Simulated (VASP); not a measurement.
Input of a VASP 6.6.1 run:

Contents of INCAR:

```
SYSTEM = ZrSi2
  PREC = Accurate
  ENCUT = 520
  EDIFF = 1E-6
  ISMEAR = 0
  SIGMA = 0.05
  LREAL = .False.
  LASPH = .True.
  NELM = 60
  ALGO = Normal
  ISIF = 2
  LWAVE = .False.
  LCHARG = .True.
  GGA = PE
  LELF = .True.
  LVHAR = .True.
  NBANDS = 17
```

The input KPOINTS:

```
Automatic mesh
0
Gamma
  14 14 14
  0 0 0
```

File POSCAR:

```
ZrSi2
1.0
   -1.6679478073      1.6679478073      4.6318720193
    1.6679478073     -1.6679478073      4.6318720193
    1.6679478073      1.6679478073     -4.6318720193
Zr Si
1 2
Direct
    0.0000000000      0.0000000000      0.0000000000
    0.3098160555      0.3098160555      0.0000000000
    0.6901839445      0.6901839445      0.0000000000
```

Potentials or basis: VASP PAW PBE potentials, release 64 (Zr_sv, Si).

Command:

```bash
$ cat potpaw_PBE.64/Zr_sv/POTCAR potpaw_PBE.64/Si/POTCAR > POTCAR
$ mpirun -np 1 vasp_std > vasp.out
```

(1) Estimate the band gap on the k mesh.

(2) Estimate the pressure.

Results:

(1) zero (bands 10 and 11 overlap by 1.41 eV).

(2) -4.6 GPa.

Caveat: the cell stands under tension.

Timing: the PBE single point behind this (3 atoms in its input) took 7.7 min of wall time on one MPI rank of AMD EPYC 9R14 (Zen 4). The host was shared with other jobs.
